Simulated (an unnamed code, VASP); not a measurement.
**Two plane-wave programs on Zn4Se3S**

INCAR

```
SYSTEM = Zn4Se3S
PREC = Accurate
ENCUT = 520
EDIFF = 1E-6
ISMEAR = 0
SIGMA = 0.1
LREAL = .False.
LASPH = .True.
NELM = 80
ALGO = Normal
ISIF = 2
LWAVE = .False.
LCHARG = .False.
GGA = PE
NBANDS = 46
```

The input KPOINTS:

```
regular mesh
0
Gamma
  4 2 4
  0 0 0
```

The input POSCAR:

```
Zn4Se3S
1.0
    4.0015399000      0.0000000000      0.0000000000
    0.0000000000      8.0088897000      0.0000000000
    0.0000000000      0.0000000000      5.6569268000
Zn Se S
4 3 1
Direct
    0.0000000000      0.7407120000      0.9934720000
    0.5000000000      0.5000000000      0.5176930000
    0.0000000000      0.2592880000      0.9934720000
    0.5000000000      0.0000000000      0.4947540000
    0.5000000000      0.7448270000      0.2501230000
    0.5000000000      0.2551730000      0.2501230000
    0.0000000000      0.0000000000      0.7508930000
    0.0000000000      0.5000000000      0.7494700000
```

Input for the unnamed code:

```yaml
crystal:
  lattice:
    - [4.0015399, 0.0, 0.0]
    - [0.0, 8.0088897, 0.0]
    - [0.0, 0.0, 5.6569268]
  atoms:
    - { symbol: Zn, position: [0.0, 0.740712, 0.993472] }
    - { symbol: Zn, position: [0.5, 0.5, 0.517693] }
    - { symbol: Zn, position: [0.0, 0.259288, 0.993472] }
    - { symbol: Zn, position: [0.5, 0.0, 0.494754] }
    - { symbol: Se, position: [0.5, 0.744827, 0.250123] }
    - { symbol: Se, position: [0.5, 0.255173, 0.250123] }
    - { symbol: Se, position: [0.0, 0.0, 0.750893] }
    - { symbol: S, position: [0.0, 0.5, 0.74947] }
basis:
  ecutwfc: 420
kpoints:
  mp_grid: { grid: [4, 2, 4] }
hamiltonian:
  xc: pbe
scf:
  occupations: { method: gaussian, width: 0.1 }
  lower_state_search: "off"
output:
  forces: true
  stress: true
  eigenvalues: true
```

Alike in both runs: task single point; functional PBE; k mesh 4 × 2 × 4; occupations gaussian, width 0.1 eV; no spin polarisation.

|  | VASP | unnamed code |
| --- | --- | --- |
| version | VASP 6.6.1 | unnamed code |
| potentials or method | VASP PAW PBE potentials, release 64 (Zn, Se, S) | scalar-relativistic, plane waves, PAW |
| plane-wave cutoff (eV) | 520 | 420 |
| valence electrons in the cell | 72 | 102 |

|  | VASP | unnamed code | unnamed code less VASP |
| --- | --- | --- | --- |
| gap on the k mesh at the Fermi level (eV) | 1.28 | 1.28 | -0.001 |
| least direct gap on the mesh (eV) | 1.28 | 1.28 | -0.001 |
| pressure (GPa) | 0.3 | 0.1 | -0.19 |
| traceless stress, the component that is largest in VASP (GPa) | -0.23 | -0.23 | -0.003 |

The functional is the same, so the differences come from potentials, cutoffs and numerics. VASP's potentials hold 72 valence electrons a cell and the unnamed code's 102, so a difference there can come from the potentials and not from the codes.

Cost of the runs:

- unnamed code: 4.8 s of wall time on 4 threads of an Intel Xeon Platinum 8375C (Ice Lake), started by `dft run input.yaml --threads 4 --pin off --max-ram 8192MiB --backend cpu --events-out ev --progress --plain --runs-dir out`.

Each run was timed once on a host shared with other jobs, which can slow it. A run may also have computed things that aren't shown. The unnamed code was a development build.
